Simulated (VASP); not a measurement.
# MoSe2 in VASP: single point with PBE+D3(BJ)

Aim: the single point of MoSe2 with PBE+D3(BJ).

Everything below comes from runs of VASP 6.6.1. Logs are shortened: lines on timing, memory, paths and dates and some standing lists are left out, and cuts for length are marked.

### 1 The cell of the first run

The cell holds a slab with vacuum, 27 atoms: a = 9.960 Å, b = 9.960 Å, c = 15.150 Å, α = 90.00°, β = 90.00°, γ = 120.00°.

### 2 Single point, PBE+D3(BJ)

INCAR

```
PREC     = Accurate       # precision mode
ENCUT    = 400            # plane-wave cutoff, eV
EDIFF    = 1E-6           # SCF threshold, eV
ISMEAR   = -1             # smearing method
SIGMA    = 0.02           # smearing width, eV
LREAL    = False          # projectors in reciprocal space
LASPH    = True           # aspherical terms in the spheres
NELM     = 120            # most SCF steps
ALGO     = Normal         # electronic algorithm
ISIF     = 2              # what is computed and relaxed
LWAVE    = False          # write WAVECAR
LCHARG   = False          # write CHGCAR
GGA      = PE             # functional
IVDW     = 12             # dispersion correction
NBANDS   = 136            # bands
GGA_COMPAT= False        
NELMDL   = -8
```

KPOINTS

```
regular mesh
0
Gamma
  1 1 1
```

POSCAR

```
MoSe2
1.0
    9.9600000000      0.0000000000      0.0000000000
   -4.9800000000      8.6256130000      0.0000000000
    0.0000000000      0.0000000000     15.1500000000
Mo Se
9 18
Direct
   -0.0033362626     -0.0089616819      0.1712805281
    0.0098378001      0.3465029094      0.1718943894
   -0.0117928682      0.6650889624      0.1658613861
    0.3439750056      0.0090544289      0.1725676568
    0.3303602726      0.3297968504      0.1653597360
    0.3325119292      0.6553853042      0.1711683168
    0.6672014038      0.0007883498      0.1636831683
    0.6694826765      0.3312344294      0.1711881188
    0.6611857380      0.6686365363      0.1680924092
    0.2103687948      0.1012797583      0.2833333333
    0.2319038920      0.1047113985      0.0635775578
    0.2175182073      0.4281087037      0.2826600660
    0.2240628052      0.4540894659      0.0567854785
    0.2328123030      0.7721306300      0.2787986799
    0.2110181470      0.7771969366      0.0574521452
    0.5470481722      0.1199798785      0.2891485149
    0.5507500840      0.1079459512      0.0601188119
    0.5570468197      0.4430293824      0.2771485149
    0.5599548722      0.4635844432      0.0625808581
    0.5549842474      0.7705307437      0.2835181518
    0.5447576947      0.7792141845      0.0642112211
    0.8989887629      0.1255678872      0.2785412541
    0.8917543231      0.1085488069      0.0579141914
    0.8940015963      0.4410353212      0.2828712871
    0.8953642127      0.4469131643      0.0575445545
    0.8866478316      0.7830747797      0.2783432343
    0.8916877015      0.7760260053      0.0553201320
```

Potentials or basis: VASP PAW PBE potentials, release 64 (Mo_sv, Se).

Run with:

```bash
$ cat potpaw_PBE.64/Mo_sv/POTCAR potpaw_PBE.64/Se/POTCAR > POTCAR
$ mpirun -np 1 vasp_gam > vasp.out
```

OUTCAR:

```text
PREC = Accurate
   ENCUT = 400
   EDIFF = 1E-6
   ISMEAR = -1
   LREAL = False
   LASPH = True
   NELM = 120
   ISIF = 2
   GGA = PE
   IVDW = 12
   NELMDL = -8
 IVDW          = 12

 ion  position               nearest neighbor table
   1  0.997  0.991  0.171-  26 2.42  10 2.51  27 2.55  23 2.58  22 2.59  11 2.60   3 3.21   9 3.28
                             7 3.33   5 3.35   4 3.37   2 3.48
   2  0.010  0.347  0.172-  12 2.46  24 2.48  22 2.50  25 2.54  13 2.54  23 2.68   6 3.15   5 3.28
                             3 3.29   8 3.32   7 3.43   1 3.48
   3  0.988  0.665  0.166-  27 2.45  25 2.50  15 2.53  26 2.55  24 2.63  14 2.72   1 3.21   8 3.25
                             9 3.28   2 3.29   6 3.48   4 3.49
   4  0.344  0.009  0.173-  11 2.44  17 2.47  16 2.49  10 2.58  14 2.60  15 2.66   8 3.23   7 3.26
                             5 3.27   1 3.37   6 3.47   3 3.49
   5  0.330  0.330  0.165-  11 2.48  19 2.53  12 2.55  13 2.58  18 2.59  10 2.66   6 3.23   4 3.27
                             2 3.28   9 3.34   1 3.35   8 3.37
   6  0.333  0.655  0.171-  21 2.45  13 2.45  14 2.48  20 2.57  12 2.59  15 2.72   2 3.15   9 3.21
                             5 3.23   7 3.39   4 3.47   3 3.48
   7  0.667  0.001  0.164-  21 2.44  17 2.49  23 2.51  22 2.65  20 2.69  16 2.81   4 3.26   9 3.28
                             8 3.28   1 3.33   6 3.39   2 3.43
   8  0.669  0.331  0.171-  18 2.51  16 2.56  17 2.56  24 2.57  25 2.60  19 2.66   4 3.23   3 3.25
                             7 3.28   2 3.32   5 3.37   9 3.40
   9  0.661  0.669  0.168-  19 2.38  20 2.51  21 2.51  18 2.55  26 2.56  27 2.62   6 3.21   3 3.28
[... 5 lines left out ...]
  14  0.233  0.772  0.279-   6 2.48   4 2.60   3 2.72
  15  0.211  0.777  0.057-   3 2.53   4 2.66   6 2.72
[... 10 lines left out ...]
  26  0.887  0.783  0.278-   1 2.42   3 2.55   9 2.56
  27  0.892  0.776  0.055-   3 2.45   1 2.55   9 2.62

  LATTYP: Found a hexagonal cell.
 ALAT       =     9.9600000000
 C/A-ratio  =     1.5210843373

  Lattice vectors:

 A1 = (   9.9600000000,   0.0000000000,   0.0000000000)
 A2 = (  -4.9800000000,   8.6256130000,   0.0000000000)
 A3 = (   0.0000000000,   0.0000000000,  15.1500000000)

Analysis of symmetry for initial positions (statically):
=====================================================================
 Subroutine PRICEL returns:
 Original cell was already a primitive cell.

 Routine SETGRP: Setting up the symmetry group for a
 hexagonal supercell.

 Subroutine GETGRP returns: Found  1 space group operations
 (whereof  1 operations were pure point group operations)
 out of a pool of 24 trial point group operations.

The static configuration has the point symmetry C_1 .

Analysis of symmetry for dynamics (positions and initial velocities):
=====================================================================
 Subroutine PRICEL returns:
[... 147 lines left out ...]
   NUPDOWN=      -1.0000    fix difference up-down
   EMIN   =  10.00;   EMAX   =-10.00  energy-range for DOS
   EFERMI =   0.00;   METHOD = LEGACY
   ISMEAR =    -1;   SIGMA  =   0.02  broadening in eV -4-tet -1-fermi 0-gaus
   EFERMI_NEDOS =   21; number of points for ismear=-14 and -15
   IALGO  =     38    algorithm
   IMIX   =      4    mixing-type and parameters
     AMIX     =   0.40;   BMIX     =  1.00
     AMIX_MAG =   1.60;   BMIX_MAG =  1.00
  volume/ion in A,a.u.               =      48.21       325.31
  Fermi-wavevector in a.u.,A,eV,Ry     =   0.923973  1.746057 11.615659  0.853727
  Thomas-Fermi vector in A             =   2.049669
   LORBIT       =      0    0 simple, 1 ext, 2 COOP (PROOUT), +10 PAW based schemes
   GGA     = PE    functional components
   LHFCALC =     F    Hartree Fock is set to
   AEXX    =    0.0000 exact exchange contribution
   IVDW    =    12    specifies the selected vdW correction
   LEPSILON=     F    determine dielectric tensor
   LRPA    =     F    only Hartree local field effects (RPA)
 non-spin polarized calculation
  energy-cutoff  :      400.00
  volume of cell :     1301.55
 maximum number of plane-waves:     11851
 NGX is ok and might be reduce to    70
   NGX = 33   NGY = 33   NGZ = 49

 number of electron     234.0000007 magnetization

 Free energy of the ion-electron system (eV)
  ---------------------------------------------------
  ext. energy  EPLUGINS =         0.00000000
  ---------------------------------------------------
  free energy    TOTEN  =      -178.55790012 eV

  energy without entropy =     -178.55790012  energy(sigma->0) =     -178.55790012

 E-fermi :   0.1437     XC(G=0):  -5.2240

 val. band max:       -0.3842837669   @ k =   0.0000   0.0000   0.0000
 cond. band min:       0.9115894622   @ k =   0.0000   0.0000   0.0000
 fundamental gap:      1.2958732291
 Fermi energy:         0.1436877862

 k-point     1 :       0.0000    0.0000    0.0000
  band No.  band energies     occupation
      1     -61.2603      2.00000
      2     -61.2536      2.00000
      3     -61.2505      2.00000
      4     -61.2365      2.00000
      5     -61.2320      2.00000
      6     -61.2204      2.00000
[... 121 lines left out ...]
    128       1.5614      0.00000
    129       1.6103      0.00000
 [bands above 129 left out]

------------------------ aborting loop because EDIFF is reached ----------------------------------------

 Edisp (eV)   -9.18967

 E8    (eV) :    -4.2065

  FORCE on cell =-STRESS in cart. coord.  units (eV):
  Direction    XX          YY          ZZ          XY          YZ          ZX
  --------------------------------------------------------------------------------------
  -------------------------------------------------------------------------------------
  Total      -8.21683    -6.72771    -9.68837    -0.21755     4.17036    -1.64498
  in kB     -10.11469    -8.28164   -11.92612    -0.26780     5.13360    -2.02493
  external pressure =      -10.11 kB  Pullay stress =        0.00 kB

 VOLUME and BASIS-vectors are now :
 -----------------------------------------------------------------------------
  energy-cutoff  :      400.00
  volume of cell :     1301.55
      direct lattice vectors                 reciprocal lattice vectors
     9.960000000  0.000000000  0.000000000     0.100401606  0.057966895  0.000000000
    -4.980000000  8.625613000  0.000000000     0.000000000  0.115933789  0.000000000
     0.000000000  0.000000000 15.150000000     0.000000000  0.000000000  0.066006601

 POSITION                                       TOTAL-FORCE (eV/Angst)
 -----------------------------------------------------------------------------------
      4.99140      8.54831      2.59490         0.166964      1.358482     -1.056837
     -1.62760      2.98880      2.60420        -0.078636     -1.364098     -1.433907
      6.53040      5.73680      2.51280         1.591767     -0.211707      1.674274
      3.38090      0.07810      2.61440        -0.595441     -1.755290      0.715126
      1.64800      2.84470      2.50520        -0.223958      0.181742      1.187862
      0.04800      5.65310      2.59320        -0.689842      0.743547      0.628449
[... 19 lines left out ...]
      4.93130      6.75450      4.21690        -0.029725     -1.084613      0.233582
      5.01660      6.69370      0.83810        -1.006860      0.201349      0.269114
 -----------------------------------------------------------------------------------
    total drift:                               -0.000017      0.000089     -0.003715

  FREE ENERGIE OF THE ION-ELECTRON SYSTEM (eV)
  ---------------------------------------------------
  free  energy   TOTEN  =      -187.7475663238 eV

  energy  without entropy=     -187.7475663238  energy(sigma->0) =     -187.74756632
```

Wall time 5.4 min (1 thread of Intel Xeon 6975P-C (Granite Rapids), shared host); peak memory 0.91 GiB.

What came out:

| Property | Result |
| --- | --- |
| Free energy | -187.7476 eV |
| Largest force | 3.087 eV/Å |
| Dispersion energy per atom | -0.340 eV |

Forces on the atoms (eV/Å):
```
Mo   0.167  1.358 -1.057
Mo  -0.079 -1.364 -1.434
Mo   1.592 -0.212  1.674
Mo  -0.595 -1.755  0.715
Mo  -0.224  0.182  1.188
Mo  -0.690  0.744  0.628
Mo  -0.755  0.408  2.965
Mo  -0.107  0.335 -0.455
Mo   1.149  1.396  1.089
Se   0.612  0.554 -0.792
Se  -1.155  0.193 -0.598
Se   0.500  0.983 -0.356
Se   0.431 -0.981  0.029
Se  -1.277  0.275 -0.520
Se   0.952  0.153  1.042
Se   1.379 -0.325 -1.218
Se   0.449  0.654 -0.210
Se  -0.382  0.048 -0.269
Se   0.518 -2.061 -0.816
Se  -0.392  0.662 -0.807
Se   0.648 -0.183 -1.170
Se  -0.361 -1.138 -0.597
Se   0.064  0.510  0.580
Se  -0.828  0.750 -0.538
Se  -0.579 -0.303  0.423
Se  -0.030 -1.085  0.234
Se  -1.007  0.201  0.269
```

Levels at points of the mesh, in eV from the Fermi level:
| k point | band 114 | band 115 | band 116 | band 117 | band 118 | band 119 | band 120 | band 121 |
| --- | --- | --- | --- | --- | --- | --- | --- | --- |
| (0.00, 0.00, 0.00) | -1.25 | -0.94 | -0.58 | -0.53 | 0.77 | 0.78 | 1.02 | 1.06 |

Caveat: the k points lie up to 0.73 Å⁻¹ apart.
